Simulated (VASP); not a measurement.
Crystal: LaSiO.

```xyz
6
Lattice="4.1518 0.0000 0.0000 0.0000 4.1518 0.0000 0.0000 0.0000 6.5526" Properties=species:S:1:pos:R:3 pbc="T T T"
La    0.0000    0.0000    0.0000
La    2.0759    2.0759    0.0000
Si    2.0759    0.0000    4.4492
Si    0.0000    2.0759    2.1034
O     2.0759    0.0000    1.1467
O     0.0000    2.0759    5.4059
```

The cell was generated, and may not be a known phase.

* Program: VASP 6.6.1
* Task: relaxation of cell and atoms
* Functional: PBE
* Potentials or basis: VASP PAW PBE potentials, release 64 (La, Si, O)
* Cutoff: 600 eV
* k mesh: 4 × 4 × 4
* Occupations: gaussian, width 0.1 eV
* Spin: no spin polarisation

At the start: pressure 18.7 GPa; volume 18.83 Å³/atom.

**Question.** Where does the relaxation end?

**Answer.** Over 30 steps the energy falls by 1425.5 meV/atom and the volume is 18.69 Å³/atom (-0.7 %); space group P4/nmm (No. 129, to 0.1 Å) before and after.

Step by step:
```tsv
step	energy change (eV)	largest force (eV/Å)	pressure (GPa)	volume (Å³)
1	0.0000	3.6799	18.66	112.95
2	-1.9069	2.6114	-6.91	152.54
3	-2.0395	2.3742	-3.47	142.35
4	-3.0871	1.9675	-3.47	140.66
5	-5.3903	0.9890	-3.03	134.34
6	-7.5528	0.2481	-3.55	115.53
7	-7.5882	1.0714	-0.50	109.48
8	-7.6439	0.4626	-2.93	113.61
9	-7.6616	0.5828	-2.60	112.77
10	-7.5618	0.7265	10.97	99.32
11	-7.7405	0.7705	2.18	106.87
12	-7.8766	0.6648	3.18	105.42
13	-7.8881	0.4463	4.10	104.86
14	-7.9683	0.2611	2.09	108.16
15	-7.9683	0.2754	2.06	108.21
16	-8.1048	0.4765	-0.73	111.66
17	-8.1520	0.8167	-3.84	116.07
18	-8.2391	0.7752	-2.65	115.32
19	-8.2630	0.7010	-1.72	114.74
20	-8.3024	0.4820	-0.13	112.95
21	-8.3097	0.7027	1.07	111.78
22	-8.3442	0.5846	0.97	111.63
23	-8.4206	0.3757	0.93	111.17
24	-8.4004	0.7305	1.01	110.25
25	-8.4442	0.4020	0.83	110.81
26	-8.5008	0.4457	-0.41	112.10
27	-8.5217	0.4783	-1.33	113.16
28	-8.5449	0.3057	1.12	111.28
29	-8.5506	0.0504	0.35	111.84
30	-8.5532	0.0033	0.04	112.16
```

Final structure:
```
La Si O
1.0
     4.99090    0.00000    0.00000
     0.00000    4.99090    0.00000
     0.00000    0.00000    4.50294
La Si O
2 2 2
Cartesian
  0.0000 0.0000 4.5029
  2.4955 2.4955 4.5029
  2.4955 0.0000 2.1625
  0.0000 2.4955 2.3404
  2.4955 0.0000 3.9070
  0.0000 2.4955 0.5959
```

Caveat: the k points lie up to 0.35 Å⁻¹ apart in the final cell, too coarse for converged energies and pressures of a metal; a cell axis changed by over 15 % at a fixed basis, so the end point is rough.

The PBE cell relaxation behind this (6 atoms in its input) needed 19 min on one MPI rank of AMD EPYC 9R45 (Zen 5). The command was `mpirun -np 1 vasp_std > vasp.out`. The host was shared with other jobs.
